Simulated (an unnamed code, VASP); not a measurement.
# One calculation of PtCl, two programs

Contents of INCAR:

```
PREC     = Accurate       # precision mode
ENCUT    = 500            # plane-wave cutoff, eV
EDIFF    = 1E-7           # SCF threshold, eV
ISMEAR   = -5             # smearing method
SIGMA    = 0.1            # smearing width, eV
LREAL    = False          # projectors in reciprocal space
LASPH    = True           # aspherical terms in the spheres
NELM     = 120            # most SCF steps
ALGO     = Normal         # electronic algorithm
ISIF     = 3              # what is computed and relaxed
LWAVE    = False          # write WAVECAR
LCHARG   = False          # write CHGCAR
GGA      = PE             # functional
IBRION   = 2              # ionic algorithm
NSW      = 60             # ionic steps
EDIFFG   = -0.01          # ionic threshold
GGA_COMPAT= False        
NELMIN   = 4
```

KPOINTS

```
Automatic mesh
0
Gamma
  5 5 5
```

File POSCAR:

```
PtCl
1.0
    0.0000000000      2.9942320000      2.9942320000
    2.9942320000      0.0000000000      2.9942320000
    2.9942320000      2.9942320000      0.0000000000
Pt Cl
1 1
Direct
    0.0000000000      0.0000000000      0.0000000000
    0.5000000000      0.5000000000      0.5000000000
```

Input for the unnamed code:

```yaml
crystal:
  lattice:
    - [0.0, 2.994232, 2.994232]
    - [2.994232, 0.0, 2.994232]
    - [2.994232, 2.994232, 0.0]
  atoms:
    - { symbol: Pt, position: [0.0, 0.0, 0.0] }
    - { symbol: Cl, position: [0.5, 0.5, 0.5] }
  symmetry: { tolerance: 0.0003 }
kpoints:
  mp_grid: { grid: [5, 5, 5], shift: [0, 0, 0] }
magnetization:
  spin_polarized: false
scf:
  occupations: { method: tetrahedron }
hamiltonian:
  pseudopotentials: { kind: paw }
  xc: pbe
basis:
  ecutwfc: 420
output:
  forces: true
  stress: true
  eigenvalues: true
relax:
  max_steps: 40
  cell: {}
```

Alike in both runs: task relaxation of cell and atoms; functional PBE; k mesh 5 × 5 × 5; occupations tetrahedron; no spin polarisation.

|  | VASP | unnamed code |
| --- | --- | --- |
| version | VASP 6.6.1 | unnamed code |
| potentials or method | VASP PAW PBE potentials, release 64 (Pt, Cl), cutoff 500 eV | PAW plane waves |
| valence electrons in the cell | 17 | 25 |

The unnamed code gave:

```
gap on the k mesh at the Fermi level, each at its own relaxed structure (eV) : none
relaxed volume (Å³/atom)                                                     : 18.13
relaxed cell length with the largest relative difference (Å)                 : 3.715
```

Problem. What did VASP give for the same quantities?

Solution. gap on the k mesh at the Fermi level, each at its own relaxed structure (eV): none; relaxed volume (Å³/atom): 18.16; relaxed cell length with the largest relative difference (Å): 3.717.

A gap of «none» marks a metal or a gap that the smearing closes. VASP's potentials hold 17 valence electrons a cell and the unnamed code's 25, so a difference there can come from the potentials and not from the codes. The unnamed code's warnings: band table not solved further, forces under tetrahedra, tetrahedron derivatives may miss energy slope.

The k mesh is coarse, so the values compare programs but aren't converged. Spin-orbit coupling is off throughout. Noted on VASP's run: the volume moved by over 15 %.

How long it took:

|  | unnamed code | VASP |
| --- | --- | --- |
| wall time | 3.9 s | not given |
| run on | 1 thread | 1 core |
| processor | Arm Neoverse V2 | Intel Xeon Platinum 8375C (Ice Lake) |
| launch command | `dft run input.yaml --threads 1 --pin off --max-ram 2560MiB --backend cpu --events-out ev --progress --plain --runs-dir out` | `mpirun -np 1 vasp_std > vasp.out` |

Each run was timed once on a host shared with other jobs, which can slow it. The unnamed code's time covers its whole relaxation, of 6 steps. The unnamed code was a development build.
